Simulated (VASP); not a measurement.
# Ba8Zr8O23 (a cell with a defect) in VASP: single point with PBEsol

Aim: the single point of Ba8Zr8O23 (a cell with a defect) with PBEsol.

Program: VASP 6.6.1. These are calculated values, not measurements. Logs are shortened: lines on timing, memory, paths and dates and some standing lists are left out, and cuts for length are marked.

## (1) The cell of the first run

The cell holds a defect, 39 atoms: a = 8.362 Å, b = 8.362 Å, c = 8.362 Å, α = 90.00°, β = 90.00°, γ = 90.00°.

## (2) Single point, PBEsol

The input, INCAR:

```
SYSTEM = Ba8Zr8O23
PREC = Accurate
ENCUT = 520
EDIFF = 1E-6
ISMEAR = -1
SIGMA = 0.05
LREAL = Auto
LASPH = .TRUE.
NELM = 120
ALGO = Normal
ISIF = 2
LWAVE = .FALSE.
LCHARG = .FALSE.
GGA = PS
NBANDS = 182
NELECT = 312.0
ISYM = 0
GGA_COMPAT = .FALSE.
```

The input, KPOINTS:

```
Automatic mesh
0
Gamma
  1 1 1
  0.25 0.25 0.25
```

The input, POSCAR:

```
Ba8Zr8O23
1.0
    8.3619610000      0.0000000000      0.0000000000
    0.0000000000      8.3619610000      0.0000000000
    0.0000000000      0.0000000000      8.3619610000
Ba Zr O
8 8 23
Direct
    0.9996200000      0.9903300000      0.0096600000
    0.9993900000      0.9896400000      0.4892200000
    0.9998400000      0.5107100000      0.0102700000
    0.9996600000      0.5101000000      0.4898600000
    0.4996000000      0.9927800000      0.0072200000
    0.4986300000      0.9929200000      0.4925400000
    0.5005900000      0.5074400000      0.0070800000
    0.4997300000      0.5076300000      0.4924100000
    0.2529300000      0.2503500000      0.2495700000
    0.2338600000      0.2503000000      0.7498000000
    0.2497700000      0.7501700000      0.2497500000
    0.2529300000      0.7499100000      0.7499100000
    0.7463100000      0.2500400000      0.2500100000
    0.7653700000      0.2500600000      0.7495600000
    0.7494700000      0.7502100000      0.2497900000
    0.7463200000      0.7504600000      0.7496300000
    0.2702400000      0.2508100000      0.9941300000
    0.2455000000      0.7501600000      0.9996900000
    0.2450300000      0.7502900000      0.4998800000
    0.7280700000      0.2494600000      0.9934300000
    0.7280300000      0.2495900000      0.5054000000
    0.7534600000      0.7501400000      0.9996300000
    0.7544300000      0.7501500000      0.4998300000
    0.9996200000      0.2501900000      0.2502300000
    0.9996200000      0.2501600000      0.7490300000
    0.9996200000      0.7502100000      0.2493800000
    0.9996100000      0.7501600000      0.7500900000
    0.4996100000      0.2502300000      0.2492600000
    0.2721400000      0.2508500000      0.5061000000
    0.4996200000      0.7501600000      0.2500300000
    0.4996100000      0.7501800000      0.7493300000
    0.2454400000      0.0003100000      0.2498700000
    0.2717100000      0.0065400000      0.7504200000
    0.2451200000      0.5001100000      0.2498500000
    0.2706800000      0.4945700000      0.7503000000
    0.7540600000      0.0002600000      0.2498100000
    0.7285900000      0.0057600000      0.7492100000
    0.7538400000      0.5000600000      0.2496200000
    0.7275100000      0.4938100000      0.7492400000
```

Potentials or basis: VASP PAW PBE potentials, release 64 (Ba_sv, Zr_sv, O).

Launch:

```
cat potpaw_PBE.64/Ba_sv/POTCAR potpaw_PBE.64/Zr_sv/POTCAR potpaw_PBE.64/O/POTCAR > POTCAR
mpirun -np 1 vasp_std > vasp.out
```

OUTCAR:

```text
SYSTEM = Ba8Zr8O23
   PREC = Accurate
   ENCUT = 520
   EDIFF = 1E-6
   ISMEAR = -1
   LREAL = Auto
   LASPH = .TRUE.
   NELM = 120
   ISIF = 2
   GGA = PS
   NELECT = 312.0
   ISYM = 0

 ion  position               nearest neighbor table
   1  1.000  0.990  0.010-  26 2.84  36 2.87  32 2.88  18 2.88  22 2.88  27 2.96  24 2.96  25 3.08
                            20 3.14  17 3.14  33 3.15  37 3.15  15 3.53  11 3.53  16 3.64   9 3.64
   2  0.999  0.990  0.489-  26 2.83  23 2.87  36 2.87  19 2.87  32 2.87  24 2.96  27 2.96  25 3.08
                            37 3.14  21 3.15  33 3.16  29 3.16  15 3.52  11 3.52  16 3.64  13 3.64
   3  1.000  0.511  0.010-  26 2.83  34 2.87  18 2.87  38 2.87  22 2.87  27 2.96  24 2.96  25 3.09
                            17 3.14  35 3.14  20 3.16  39 3.16  11 3.52  15 3.52  12 3.64   9 3.64
   4  1.000  0.510  0.490-  26 2.84  23 2.87  34 2.87  19 2.87  38 2.88  24 2.96  27 2.96  25 3.07
                            35 3.15  39 3.15  29 3.15  21 3.15  11 3.53  15 3.53  12 3.64  13 3.64
   5  0.500  0.993  0.007-  30 2.87  33 2.87  20 2.88  37 2.89  17 2.89  22 2.94  18 2.94  32 2.94
                            36 2.94  28 2.95  31 2.96  11 3.55  15 3.55   9 3.61  16 3.61  13 3.61
   6  0.499  0.993  0.493-  30 2.87  29 2.87  33 2.87  21 2.88  37 2.88  32 2.93  19 2.94  36 2.95
                            23 2.95  31 2.95  28 2.96  11 3.55  15 3.56  12 3.60   9 3.60  16 3.61
   7  0.501  0.507  0.007-  30 2.87  39 2.87  20 2.88  35 2.88  17 2.89  22 2.93  38 2.93  18 2.95
                            34 2.95  28 2.95  31 2.96  15 3.55  11 3.55  13 3.60  16 3.60   9 3.61
   8  0.500  0.508  0.492-  30 2.87  29 2.87  39 2.87  21 2.88  35 2.89  38 2.94  34 2.94  23 2.94
                            19 2.94  31 2.95  28 2.96  15 3.55  11 3.55  13 3.61  12 3.61  16 3.61
   9  0.253  0.250  0.250-  28 2.06  34 2.09  32 2.09  24 2.12  17 2.14  29 2.15   6 3.60   5 3.61
                             8 3.61   7 3.61   3 3.64   1 3.64   4 3.64   2 3.64
  10  0.234  0.250  0.750-  25 1.96  33 2.06  29 2.06  17 2.07  35 2.07   4 3.64   1 3.64   3 3.65
                             2 3.65   6 3.76   8 3.77   5 3.77   7 3.77
  11  0.250  0.750  0.250-  30 2.09  18 2.09  34 2.09  26 2.09  19 2.09  32 2.09   3 3.52   2 3.52
                             4 3.53   1 3.53   6 3.55   5 3.55   8 3.55   7 3.55
  12  0.253  0.750  0.750-  31 2.06  18 2.09  19 2.09  27 2.12  35 2.14  33 2.15   6 3.60   8 3.61
                             5 3.61   7 3.61   3 3.64   4 3.64   1 3.64   2 3.64
  13  0.746  0.250  0.250-  28 2.06  36 2.09  38 2.09  24 2.12  21 2.14  20 2.15   7 3.60   8 3.61
                             5 3.61   6 3.61   2 3.64   4 3.64   1 3.64   3 3.64
  14  0.765  0.250  0.750-  25 1.96  39 2.06  20 2.06  21 2.07  37 2.07   4 3.64   1 3.64   2 3.65
                             3 3.65   7 3.76   8 3.77   5 3.77   6 3.77
  15  0.749  0.750  0.250-  30 2.09  23 2.09  36 2.09  26 2.09  38 2.09  22 2.09   2 3.52   3 3.52
                             4 3.53   1 3.53   7 3.55   8 3.55   5 3.55   6 3.56
  16  0.746  0.750  0.750-  31 2.06  23 2.09  22 2.09  27 2.12  37 2.14  39 2.15   7 3.60   8 3.61
                             5 3.61   6 3.61   2 3.64   1 3.64   4 3.64   3 3.64
  17  0.270  0.251  0.994-  10 2.07   9 2.14   7 2.89   5 2.89   3 3.14   1 3.14
  18  0.245  0.750  1.000-  12 2.09  11 2.09   3 2.87   1 2.88   5 2.94   7 2.95
  19  0.245  0.750  0.500-  12 2.09  11 2.09   2 2.87   4 2.87   6 2.94   8 2.94
  20  0.728  0.249  0.993-  14 2.06  13 2.15   5 2.88   7 2.88   1 3.14   3 3.16
  21  0.728  0.250  0.505-  14 2.07  13 2.14   6 2.88   8 2.88   2 3.15   4 3.15
  22  0.753  0.750  1.000-  16 2.09  15 2.09   3 2.87   1 2.88   7 2.93   5 2.94
[... 15 lines left out ...]
  38  0.754  0.500  0.250-  13 2.09  15 2.09   3 2.87   4 2.88   7 2.93   8 2.94
  39  0.728  0.494  0.749-  14 2.06  16 2.15   8 2.87   7 2.87   4 3.15   3 3.16

IMPORTANT INFORMATION: All symmetrisations will be switched off!
NOSYMM: (Re-)initialisation of all symmetry stuff for point group C_1.

----------------------------------------------------------------------------------------

                                     Primitive cell

  volume of cell :     584.6883

  direct lattice vectors                    reciprocal lattice vectors
     8.361961000  0.000000000  0.000000000     0.119589173  0.000000000  0.000000000
     0.000000000  8.361961000  0.000000000     0.000000000  0.119589173  0.000000000
     0.000000000  0.000000000  8.361961000     0.000000000  0.000000000  0.119589173

  length of vectors
     8.361961000  8.361961000  8.361961000     0.119589173  0.119589173  0.119589173

  position of ions in fractional coordinates (direct lattice)
     0.999620000  0.990330000  0.009660000
     0.999390000  0.989640000  0.489220000
     0.999840000  0.510710000  0.010270000
     0.999660000  0.510100000  0.489860000
     0.499600000  0.992780000  0.007220000
     0.498630000  0.992920000  0.492540000
[... 31 lines left out ...]
     0.753840000  0.500060000  0.249620000
     0.727510000  0.493810000  0.749240000

  ion indices of the primitive-cell ions
   primitive index   ion index
                 1           1
                 2           2
                 3           3
                 4           4
                 5           5
                 6           6
[... 31 lines left out ...]
                38          38
                39          39

----------------------------------------------------------------------------------------

 KPOINTS: Automatic mesh

Automatic generation of k-mesh.
 Grid dimensions read from file:
 generate k-points for:    1    1    1

 Generating k-lattice:

  Cartesian coordinates                     Fractional coordinates (reciprocal lattice)
     0.119589173  0.000000000  0.000000000     1.000000000  0.000000000  0.000000000
     0.000000000  0.119589173  0.000000000     0.000000000  1.000000000  0.000000000
     0.000000000  0.000000000  0.119589173     0.000000000  0.000000000  1.000000000

  Length of vectors
     0.119589173  0.119589173  0.119589173

  Shift w.r.t. Gamma in fractional coordinates (k-lattice)
     0.250000000  0.250000000  0.250000000

 Subroutine IBZKPT returns following result:
 ===========================================

 Found      4 irreducible k-points:

 Following reciprocal coordinates:
            Coordinates               Weight
  0.250000  0.250000  0.250000      2.000000
 -0.250000  0.250000  0.250000      2.000000
 -0.250000 -0.250000  0.250000      2.000000
  0.250000 -0.250000  0.250000      2.000000
   k-points           NKPTS =      4   k-points in BZ     NKDIM =      4   number of bands    NBANDS=    182
   number of dos      NEDOS =    301   number of ions     NIONS =     39
   total plane-waves  NPLWV = 262144
   dimension x,y,z NGX =    64 NGY =   64 NGZ =   64
   dimension x,y,z NGXF=   128 NGYF=  128 NGZF=  128
   ions per type =               8   8  23
   NGX,Y,Z   is equivalent  to a cutoff of  12.72, 12.72, 12.72 a.u.
   NGXF,Y,Z  is equivalent  to a cutoff of  25.45, 25.45, 25.45 a.u.
 SYSTEM =  Ba8Zr8O23
   PREC   = accura    normal or accurate (medium, high low for compatibility)
   ISTART =      0    job   : 0-new  1-cont  2-samecut
   ICHARG =      2    charge: 1-file 2-atom 10-const
   ISPIN  =      1    spin polarized calculation?
   LNONCOLLINEAR =      F non collinear calculations
   LSORBIT =      F    spin-orbit coupling
   LASPH  =      T    aspherical Exc in radial PAW
   ENCUT  =  520.0 eV  38.22 Ry    6.18 a.u.  15.55 15.55 15.55*2*pi/ulx,y,z
   NELM   =    120;   NELMIN=  2; NELMDL= -5     # of ELM steps
   EDIFF  = 0.1E-05   stopping-criterion for ELM
   LREAL  =      T    real-space projection
   EDIFFG = 0.1E-04   stopping-criterion for IOM
   NSW    =      0    number of steps for IOM
   IBRION =     -1    ionic relax: 0-MD 1-quasi-New 2-CG
   NFREE  =      0    steps in history (QN), initial steepest desc. (CG)
   ISIF   =      2    stress and relaxation
   ISYM   =      0    0-nonsym 1-usesym 2-fastsym
   POTIM  = 0.5000    time-step for ionic-motion
   TEBEG  =    0.0;   TEEND  =   0.0 temperature during run
   PSTRESS=    0.0 pullay stress
   NELECT =     312.0000    total number of electrons
   NUPDOWN=      -1.0000    fix difference up-down
   EMIN   =  10.00;   EMAX   =-10.00  energy-range for DOS
   EFERMI =   0.00;   METHOD = LEGACY
   ISMEAR =    -1;   SIGMA  =   0.05  broadening in eV -4-tet -1-fermi 0-gaus
   EFERMI_NEDOS =   21; number of points for ismear=-14 and -15
   IALGO  =     38    algorithm
   IMIX   =      4    mixing-type and parameters
     AMIX     =   0.40;   BMIX     =  1.00
     AMIX_MAG =   1.60;   BMIX_MAG =  1.00
  volume/ion in A,a.u.               =      14.99       101.17
  Fermi-wavevector in a.u.,A,eV,Ry     =   1.327858  2.509287 23.989877  1.763206
  Thomas-Fermi vector in A             =   2.457139
   LORBIT       =      0    0 simple, 1 ext, 2 COOP (PROOUT), +10 PAW based schemes
   GGA     = PS    functional components
   LHFCALC =     F    Hartree Fock is set to
   AEXX    =    0.0000 exact exchange contribution
   IVDW    =     0    specifies the selected vdW correction
   LEPSILON=     F    determine dielectric tensor
   LRPA    =     F    only Hartree local field effects (RPA)
 non-spin polarized calculation
  energy-cutoff  :      520.00
  volume of cell :      584.69
 maximum number of plane-waves:     15747
 NGX is ok and might be reduce to    64
   NGX = 31   NGY = 31   NGZ = 31

 number of electron     312.0000030 magnetization

 Free energy of the ion-electron system (eV)
  ---------------------------------------------------
  ext. energy  EPLUGINS =         0.00000000
  ---------------------------------------------------
  free energy    TOTEN  =      -349.91459419 eV

  energy without entropy =     -349.91459419  energy(sigma->0) =     -349.91459419

 E-fermi :   4.7767     XC(G=0): -10.9027

 val. band max:        3.4480471269   @ k =   0.2500   0.2500   0.2500
 cond. band min:       6.5099010499   @ k =  -0.2500  -0.2500   0.2500
 fundamental gap:      3.0618539230
 Fermi energy:         4.7767476500

 k-point     1 :       0.2500    0.2500    0.2500
  band No.  band energies     occupation
      1     -43.5987      2.00000
      2     -43.5937      2.00000
      3     -43.2538      2.00000
      4     -43.2537      2.00000
      5     -43.2512      2.00000
      6     -43.2512      2.00000
[... 160 lines left out ...]
    167       8.7200      0.00000
    168       8.8612      0.00000

 k-point     2 :      -0.2500    0.2500    0.2500
  band No.  band energies     occupation
      1     -43.5987      2.00000
      2     -43.5937      2.00000
      3     -43.2538      2.00000
      4     -43.2537      2.00000
      5     -43.2512      2.00000
      6     -43.2512      2.00000
[... 160 lines left out ...]
    167       8.7293      0.00000
    168       8.8580      0.00000

 k-point     3 :      -0.2500   -0.2500    0.2500
  band No.  band energies     occupation
      1     -43.5987      2.00000
      2     -43.5937      2.00000
      3     -43.2538      2.00000
      4     -43.2537      2.00000
      5     -43.2512      2.00000
      6     -43.2512      2.00000
[... 160 lines left out ...]
    167       8.7266      0.00000
    168       8.8593      0.00000

 k-point     4 :       0.2500   -0.2500    0.2500
  band No.  band energies     occupation
      1     -43.5987      2.00000
      2     -43.5937      2.00000
      3     -43.2538      2.00000
      4     -43.2537      2.00000
      5     -43.2512      2.00000
      6     -43.2512      2.00000
[... 160 lines left out ...]
    167       8.7271      0.00000
    168       8.8590      0.00000
 [bands above 168 left out]

------------------------ aborting loop because EDIFF is reached ----------------------------------------

  FORCE on cell =-STRESS in cart. coord.  units (eV):
  Direction    XX          YY          ZZ          XY          YZ          ZX
  --------------------------------------------------------------------------------------
  -------------------------------------------------------------------------------------
  Total       -9.9026857    -14.6841875    -14.6739182     -0.0035375      0.0195416     -0.0024034
  in kB      -27.1355835    -40.2379726    -40.2098324     -0.0096937      0.0535485     -0.0065858
  external PRESSURE =     -35.8611295 kB  Pullay stress =       0.0000000 kB

 VOLUME and BASIS-vectors are now :
 -----------------------------------------------------------------------------
  energy-cutoff  :      520.00
  volume of cell :      584.69
      direct lattice vectors                 reciprocal lattice vectors
     8.361961000  0.000000000  0.000000000     0.119589173  0.000000000  0.000000000
     0.000000000  8.361961000  0.000000000     0.000000000  0.119589173  0.000000000
     0.000000000  0.000000000  8.361961000     0.000000000  0.000000000  0.119589173

 POSITION                                       TOTAL-FORCE (eV/Angst)
 -----------------------------------------------------------------------------------
      8.35878      8.28110      0.08078        -0.000714      0.049525     -0.050159
      8.35686      8.27533      4.09084        -0.005378      0.072283      0.072080
      8.36062      4.27054      0.08588         0.003265     -0.072735     -0.072956
      8.35912      4.26544      4.09619        -0.000718     -0.049670      0.049431
      4.17764      8.30159      0.06037         0.001332      0.010885     -0.011194
      4.16952      8.30276      4.11860         0.032921      0.006950      0.007174
[... 31 lines left out ...]
      6.30358      4.18148      2.08731        -0.004660     -0.009998     -0.000598
      6.08341      4.12922      6.26512         0.033559      0.021935      0.013012
 -----------------------------------------------------------------------------------
    total drift:                                0.003817      0.012269     -0.016257

  FREE ENERGIE OF THE ION-ELECTRON SYSTEM (eV)
  ---------------------------------------------------
  free  energy   TOTEN  =      -349.9145941929 eV

  energy  without entropy=     -349.9145941929  energy(sigma->0) =     -349.91459419
```

It took 23 min on 1 thread of Oxide Virtual Turin-like, shared host; peak memory 0.7 GiB.

What came out:

| Quantity | Value |
| --- | --- |
| Free energy | -349.9146 eV |
| Largest force | 0.103 eV/Å |

Forces in eV/Å, atoms in the order of the input:
```
Ba  -0.001  0.050 -0.050
Ba  -0.005  0.072  0.072
Ba   0.003 -0.073 -0.073
Ba  -0.001 -0.050  0.049
Ba   0.001  0.011 -0.011
Ba   0.033  0.007  0.007
Ba  -0.034 -0.007 -0.006
Ba  -0.003 -0.013  0.011
Zr  -0.010  0.003  0.018
Zr   0.045  0.007  0.003
Zr  -0.007 -0.007 -0.006
Zr  -0.010  0.020  0.001
Zr   0.010 -0.004 -0.016
Zr  -0.047 -0.005 -0.007
Zr   0.002  0.008  0.004
Zr   0.010 -0.021 -0.001
O   -0.015 -0.015 -0.001
O    0.012  0.007  0.005
O    0.012  0.003  0.011
O    0.030  0.015  0.023
O    0.019  0.016  0.005
O   -0.002 -0.002 -0.009
O   -0.013 -0.009 -0.005
O   -0.001 -0.001  0.000
O   -0.003  0.001 -0.003
O   -0.001  0.000  0.001
O    0.000  0.000  0.001
O    0.001  0.000  0.000
O   -0.035 -0.017 -0.022
O   -0.001  0.000 -0.001
O    0.001  0.000  0.000
O    0.009  0.012  0.001
O   -0.034 -0.025 -0.013
O    0.015  0.007  0.006
O   -0.016 -0.003 -0.012
O   -0.009 -0.006 -0.008
O    0.015  0.007  0.015
O   -0.005 -0.010 -0.001
O    0.034  0.022  0.013
```

Levels at points of the mesh, in eV from the Fermi level:
```
           k point  band 153  band 154  band 155  band 156  band 157  band 158  band 159  band 160
(0.25, 0.25, 0.25)     -1.43     -1.43     -1.34     -1.33      1.73      2.62      2.64      2.68
```

Caveat: the cell carries a net charge on a neutralising background, which shifts energy and pressure; the cell is charged against a uniform background, so pressure and absolute levels hang on convention; the PAW data sets were made with another functional, which shifts forces and pressure a little; spin-orbit coupling is left out, which moves the levels of the heavy elements.
